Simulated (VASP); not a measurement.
# C2H2 in VASP: settings compared

C2H2 is run at these levels: PBEsol, PBE+D3(BJ); tasks: single point.

Program: VASP 6.6.1. These are calculated values, not measurements. Logs are shortened: lines on timing, memory, paths and dates and some standing lists are left out, and cuts for length are marked.

## 1. The cell of the first run

The cell holds a molecule in a box, 4 atoms: a = 12.705 Å, b = 13.205 Å, c = 13.705 Å, α = 90.00°, β = 90.00°, γ = 90.00°.

## 2. Single point, PBEsol

Input file INCAR:

```
SYSTEM = HC
ALGO = Normal
EDIFF = 1E-6
ENCUT = 520
GGA = PS
GGA_COMPAT = .FALSE.
ISIF = 2
ISMEAR = 0
LASPH = .TRUE.
LCHARG = .FALSE.
LREAL = .FALSE.
LWAVE = .FALSE.
NBANDS = 13
NELM = 120
NELMDL = -8
PREC = Accurate
SIGMA = 0.005
```

Input file KPOINTS:

```
k-points
0
G
  1 1 1
  0 0 0
```

Input file POSCAR:

```
HC
1.0
   12.7048579379      0.0000000000      0.0000000000
    0.0000000000     13.2048579379      0.0000000000
    0.0000000000      0.0000000000     13.7048579379
C H
2 2
Direct
    0.4715188700      0.5224566100      0.4725301800
    0.5348723500      0.4877187200      0.5289157200
    0.4153004000      0.5532027000      0.4224472300
    0.5909782500      0.4569033000      0.5790675300
```

Potentials or basis: VASP PAW PBE potentials, release 64 (C, H).

Launch:

```
> cat potpaw_PBE.64/C/POTCAR potpaw_PBE.64/H/POTCAR > POTCAR
> mpirun -np 1 vasp_gam > vasp.out
```

OUTCAR:

```text
SYSTEM = HC
   EDIFF = 1E-6
   ENCUT = 520
   GGA = PS
   ISIF = 2
   ISMEAR = 0
   LASPH = .TRUE.
   LREAL = .FALSE.
   NELM = 120
   NELMDL = -8
   PREC = Accurate

 ion  position               nearest neighbor table
   1  0.472  0.522  0.473-   3 1.07   2 1.21
   2  0.535  0.488  0.529-   4 1.07   1 1.21
   3  0.415  0.553  0.422-   1 1.07
   4  0.591  0.457  0.579-   2 1.07

  LATTYP: Found a simple orthorhombic cell.
 ALAT       =    12.7048579379
 B/A-ratio  =     1.0393550249
 C/A-ratio  =     1.0787100497

  Lattice vectors:

 A1 = (  12.7048579379,   0.0000000000,   0.0000000000)
 A2 = (   0.0000000000,  13.2048579379,   0.0000000000)
 A3 = (   0.0000000000,   0.0000000000,  13.7048579379)

Analysis of symmetry for initial positions (statically):
=====================================================================
 Subroutine PRICEL returns:
 Original cell was already a primitive cell.

 Routine SETGRP: Setting up the symmetry group for a
 simple orthorhombic supercell.

 Subroutine GETGRP returns: Found  1 space group operations
 (whereof  1 operations were pure point group operations)
 out of a pool of  8 trial point group operations.

The static configuration has the point symmetry C_1 .

Analysis of symmetry for dynamics (positions and initial velocities):
=====================================================================
 Subroutine PRICEL returns:
 Original cell was already a primitive cell.

 Routine SETGRP: Setting up the symmetry group for a
 simple orthorhombic supercell.

 Subroutine GETGRP returns: Found  1 space group operations
 (whereof  1 operations were pure point group operations)
 out of a pool of  8 trial point group operations.

The dynamic configuration has the point symmetry C_1 .

 Subroutine INISYM returns: Found  1 space group operations
 (whereof  1 operations are pure point group operations),
 and found     1 'primitive' translations

----------------------------------------------------------------------------------------

                                     Primitive cell

  volume of cell :    2299.2071

  direct lattice vectors                    reciprocal lattice vectors
    12.704857938  0.000000000  0.000000000     0.078710050  0.000000000  0.000000000
     0.000000000 13.204857938  0.000000000     0.000000000  0.075729705  0.000000000
     0.000000000  0.000000000 13.704857938     0.000000000  0.000000000  0.072966827

  length of vectors
    12.704857938 13.204857938 13.704857938     0.078710050  0.075729705  0.072966827

  position of ions in fractional coordinates (direct lattice)
     0.471518870  0.522456610  0.472530180
     0.534872350  0.487718720  0.528915720
     0.415300400  0.553202700  0.422447230
     0.590978250  0.456903300  0.579067530

  ion indices of the primitive-cell ions
   primitive index   ion index
                 1           1
                 2           2
                 3           3
                 4           4

----------------------------------------------------------------------------------------

 KPOINTS: k-points

Automatic generation of k-mesh.
 Grid dimensions read from file:
 generate k-points for:    1    1    1

 Generating k-lattice:

  Cartesian coordinates                     Fractional coordinates (reciprocal lattice)
     0.078710050  0.000000000  0.000000000     1.000000000  0.000000000  0.000000000
     0.000000000  0.075729705  0.000000000     0.000000000  1.000000000  0.000000000
     0.000000000  0.000000000  0.072966827     0.000000000  0.000000000  1.000000000

  Length of vectors
     0.078710050  0.075729705  0.072966827

  Shift w.r.t. Gamma in fractional coordinates (k-lattice)
     0.000000000  0.000000000  0.000000000

 Subroutine IBZKPT returns following result:
 ===========================================

 Found      1 irreducible k-points:

 Following reciprocal coordinates:
            Coordinates               Weight
  0.000000  0.000000  0.000000      1.000000
   k-points           NKPTS =      1   k-points in BZ     NKDIM =      1   number of bands    NBANDS=     13
   number of dos      NEDOS =    301   number of ions     NIONS =      4
   total plane-waves  NPLWV = ******
   dimension x,y,z NGX =    96 NGY =   98 NGZ =  108
   dimension x,y,z NGXF=   192 NGYF=  196 NGZF=  216
   ions per type =               2   2
   NGX,Y,Z   is equivalent  to a cutoff of  12.56, 12.34, 13.10 a.u.
   NGXF,Y,Z  is equivalent  to a cutoff of  25.12, 24.68, 26.20 a.u.
 SYSTEM =  HC
   PREC   = accura    normal or accurate (medium, high low for compatibility)
   ISTART =      0    job   : 0-new  1-cont  2-samecut
   ICHARG =      2    charge: 1-file 2-atom 10-const
   ISPIN  =      1    spin polarized calculation?
   LNONCOLLINEAR =      F non collinear calculations
   LSORBIT =      F    spin-orbit coupling
   LASPH  =      T    aspherical Exc in radial PAW
   ENCUT  =  520.0 eV  38.22 Ry    6.18 a.u.  23.62 24.55 25.48*2*pi/ulx,y,z
   NELM   =    120;   NELMIN=  2; NELMDL= -8     # of ELM steps
   EDIFF  = 0.1E-05   stopping-criterion for ELM
   LREAL  =      F    real-space projection
   EDIFFG = 0.1E-04   stopping-criterion for IOM
   NSW    =      0    number of steps for IOM
   IBRION =     -1    ionic relax: 0-MD 1-quasi-New 2-CG
   NFREE  =      0    steps in history (QN), initial steepest desc. (CG)
   ISIF   =      2    stress and relaxation
   ISYM   =      2    0-nonsym 1-usesym 2-fastsym
   POTIM  = 0.5000    time-step for ionic-motion
   TEBEG  =    0.0;   TEEND  =   0.0 temperature during run
   PSTRESS=    0.0 pullay stress
   NELECT =      10.0000    total number of electrons
   NUPDOWN=      -1.0000    fix difference up-down
   EMIN   =  10.00;   EMAX   =-10.00  energy-range for DOS
   EFERMI =   0.00;   METHOD = LEGACY
   ISMEAR =     0;   SIGMA  =   0.01  broadening in eV -4-tet -1-fermi 0-gaus
   EFERMI_NEDOS =   21; number of points for ismear=-14 and -15
   IALGO  =     38    algorithm
   IMIX   =      4    mixing-type and parameters
     AMIX     =   0.40;   BMIX     =  1.00
     AMIX_MAG =   1.60;   BMIX_MAG =  1.00
  volume/ion in A,a.u.               =     574.80      3878.95
  Fermi-wavevector in a.u.,A,eV,Ry     =   0.267228  0.504988  0.971604  0.071411
  Thomas-Fermi vector in A             =   1.102288
   LORBIT       =      0    0 simple, 1 ext, 2 COOP (PROOUT), +10 PAW based schemes
   GGA     = PS    functional components
   LHFCALC =     F    Hartree Fock is set to
   AEXX    =    0.0000 exact exchange contribution
   IVDW    =     0    specifies the selected vdW correction
   LEPSILON=     F    determine dielectric tensor
   LRPA    =     F    only Hartree local field effects (RPA)
 non-spin polarized calculation
 Gauss-broadening in eV      SIGMA  =   0.01
  energy-cutoff  :      520.00
  volume of cell :     2299.21
 maximum number of plane-waves:     30981
 NGX is ok and might be reduce to    96

 number of electron      10.0000001 magnetization

 Free energy of the ion-electron system (eV)
  ---------------------------------------------------
  ext. energy  EPLUGINS =         0.00000000
  ---------------------------------------------------
  free energy    TOTEN  =       -23.23819163 eV

  energy without entropy =      -23.23819163  energy(sigma->0) =      -23.23819163

 E-fermi :  -7.0812     XC(G=0):  -0.3607

 val. band max:       -7.1044175155   @ k =   0.0000   0.0000   0.0000
 cond. band min:      -0.3477491573   @ k =   0.0000   0.0000   0.0000
 fundamental gap:      6.7566683582
 Fermi energy:        -7.0812249239

 k-point     1 :       0.0000    0.0000    0.0000
  band No.  band energies     occupation
      1     -18.4394      2.00000
      2     -13.8413      2.00000
      3     -11.9930      2.00000
      4      -7.1047      2.00000
      5      -7.1044      2.00000
      6      -0.3477      0.00000
      7      -0.3426      0.00000
      8      -0.2138      0.00000
      9       0.2702      0.00000
     10       0.6080      0.00000
     11       0.6740      0.00000
     12       0.7228      0.00000
     13       0.8172      0.00000

------------------------ aborting loop because EDIFF is reached ----------------------------------------

  FORCE on cell =-STRESS in cart. coord.  units (eV):
  Direction    XX          YY          ZZ          XY          YZ          ZX
  --------------------------------------------------------------------------------------
  -------------------------------------------------------------------------------------
  Total        0.1180605      0.0132099      0.1070262     -0.0897472     -0.0863116      0.1511591
  in kB        0.0822692      0.0092052      0.0745801     -0.0625394     -0.0601453      0.1053336
  external PRESSURE =       0.0553515 kB  Pullay stress =       0.0000000 kB

 VOLUME and BASIS-vectors are now :
 -----------------------------------------------------------------------------
  energy-cutoff  :      520.00
  volume of cell :     2299.21
      direct lattice vectors                 reciprocal lattice vectors
    12.704857938  0.000000000  0.000000000     0.078710050  0.000000000  0.000000000
     0.000000000 13.204857938  0.000000000     0.000000000  0.075729705  0.000000000
     0.000000000  0.000000000 13.704857938     0.000000000  0.000000000  0.072966827

 POSITION                                       TOTAL-FORCE (eV/Angst)
 -----------------------------------------------------------------------------------
      5.99058      6.89897      6.47596         0.037206     -0.023205      0.033542
      6.79548      6.44026      7.24871        -0.039568      0.021596     -0.031856
      5.27633      7.30496      5.78958        -0.084244      0.049824     -0.081479
      7.50829      6.03334      7.93604         0.086605     -0.048214      0.079793
 -----------------------------------------------------------------------------------
    total drift:                               -0.000088     -0.000007      0.000047

  FREE ENERGIE OF THE ION-ELECTRON SYSTEM (eV)
  ---------------------------------------------------
  free  energy   TOTEN  =       -23.2381916306 eV

  energy  without entropy=      -23.2381916306  energy(sigma->0) =      -23.23819163
```

Wall time 3.4 min (1 thread of AMD EPYC (Zen 3), shared host); peak memory 1.6 GiB.

What came out:

```
Free energy                     : -23.2382 eV
Largest force                   : 0.127 eV/Å
Gap between the frontier levels : 6.76 eV
```

Forces in eV/Å, atoms in the order of the input:
```
C    0.037 -0.023  0.034
C   -0.040  0.022 -0.032
H   -0.084  0.050 -0.081
H    0.087 -0.048  0.080
```

Caveat: the PAW data sets were made with another functional, which shifts forces and pressure a little.

## 3. Single point, PBE+D3(BJ)

Input file INCAR:

```
PREC = Accurate
ENCUT = 520
EDIFF = 1E-6
ISMEAR = 0
SIGMA = 0.005
LREAL = F
LASPH = T
NELM = 120
ALGO = Normal
ISIF = 2
LWAVE = F
LCHARG = T
GGA = PE
IVDW = 12
LELF = T
LVHAR = T
NBANDS = 13
GGA_COMPAT = F
NELMDL = -8
```

Input file KPOINTS:

```
regular mesh
0
Gamma
  1 1 1
```

POSCAR is that of step 2.

Potentials or basis: VASP PAW PBE potentials, release 64 (C, H).

Launch:

```
> cat potpaw_PBE.64/C/POTCAR potpaw_PBE.64/H/POTCAR > POTCAR
> mpirun -np 1 vasp_gam > vasp.out
```

Run time: 2.1 min. Hardware: 1 thread of Intel Xeon 8481C, shared host; peak memory 1.6 GiB.

Results (log left out):

```yaml
Free_energy: -22.9909 eV
Largest_force: 0.109 eV/Å
Gap_between_the_frontier_levels: 6.74 eV
Dispersion_energy_per_atom: -0.009 eV
```

Forces on the atoms (eV/Å):
```
C   -0.073  0.039 -0.072
C    0.070 -0.041  0.074
H    0.017 -0.008  0.016
H   -0.015  0.010 -0.018
```

Levels at points of the mesh, in eV from the valence-band top:
| k point | band 2 | band 3 | band 4 | band 5 | band 6 | band 7 | band 8 | band 9 |
| --- | --- | --- | --- | --- | --- | --- | --- | --- |
| (0.00, 0.00, 0.00) | -6.83 | -4.97 | 0.00 | 0.00 | 6.74 | 6.75 | 6.85 | 7.31 |
